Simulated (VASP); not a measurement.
**AlIn3As4: relaxation of cell and atoms with PBE**

AlIn3As4:

```xyz
8
Lattice="6.0642 0.0000 0.0000 0.0000 6.0642 0.0000 0.0000 0.0000 6.0642" Properties=species:S:1:pos:R:3 pbc="T T T"
Al    3.0321    3.0321    3.0321
In    0.0000    0.0000    3.0321
In    0.0000    3.0321    0.0000
In    3.0321    0.0000    0.0000
As    1.5830    1.5830    1.5830
As    1.5830    4.4812    4.4812
As    4.4812    1.5830    4.4812
As    4.4812    4.4812    1.5830
```

```
Program                : VASP 6.6.1
Task                   : relaxation of cell and atoms
Functional             : PBE
Potentials or basis    : VASP PAW PBE potentials, release 64 (Al, In_d, As)
Cutoff                 : 600 eV
k mesh                 : 6 × 6 × 6
Occupations            : gaussian, width 0.1 eV
Spin                   : no spin polarisation
Dipole correction      : no
Further INCAR settings : ALGO = Fast; EDIFF = 1e-07; IBRION = 2; EDIFFG = -0.01; NSW = 100; ISIF = 3
```

- Relaxed volume: 27.95 Å³/atom
- Relaxed cell: a = 6.070 Å, b = 6.070 Å, c = 6.070 Å, α = 90.00°, β = 90.00°, γ = 90.00°
- Space group after relaxing (to 0.1 Å): P-43m (No. 215)
- Energy gained by relaxing: 0.0 meV/atom
- Ionic steps: 2
- Pressure after relaxing: 0.0 GPa
- Band gap on the k mesh: 0.02 eV

Step by step:
| step | energy change (eV) | largest force (eV/Å) | pressure (GPa) | volume (Å³) |
| --- | --- | --- | --- | --- |
| 1 | 0.0000 | 0.0027 | 0.11 | 223.01 |
| 2 | -0.0002 | 0.0002 | -0.03 | 223.64 |

Final structure:
```cif
data_structure
_symmetry_space_group_name_H-M 'P 1'
_symmetry_Int_Tables_number 1
_cell_length_a 6.0699
_cell_length_b 6.0699
_cell_length_c 6.0699
_cell_angle_alpha 90.000
_cell_angle_beta 90.000
_cell_angle_gamma 90.000
_cell_volume 223.64
loop_
_atom_site_label
_atom_site_type_symbol
_atom_site_fract_x
_atom_site_fract_y
_atom_site_fract_z
_atom_site_occupancy
Al1 Al 0.50000 0.50000 0.50000 1
In1 In 0.00000 0.00000 0.50000 1
In2 In 0.00000 0.50000 0.00000 1
In3 In 0.50000 0.00000 0.00000 1
As1 As 0.26105 0.26105 0.26105 1
As2 As 0.26105 0.73895 0.73895 1
As3 As 0.73895 0.26105 0.73895 1
As4 As 0.73895 0.73895 0.26105 1
```

Levels at points of the mesh, in eV from the valence-band top:
```csv
k point,band 28,band 29,band 30,band 31,band 32,band 33,band 34,band 35
"(0.00, 0.00, 0.00)",-1.97,0.00,0.00,0.00,0.02,1.73,1.73,1.73
"(0.50, 0.00, 0.00)",-1.38,-1.38,-1.07,-1.07,2.28,2.41,2.74,2.98
"(0.50, 0.50, 0.00)",-1.03,-1.03,-0.92,-0.53,2.25,2.84,2.84,2.84
"(0.50, 0.50, 0.50)",-0.69,-0.69,-0.63,-0.63,1.01,1.01,1.01,1.37
```

It took 9.6 min on 1 thread of Oxide Virtual Turin-like Processor, with other jobs on the host, peak memory 0.42 GiB.

Caveat: the smearing spreads over this small gap; semilocal functionals underestimate gaps, and a narrow one can read as zero; spin-orbit coupling is left out, which moves the levels of the heavy elements.
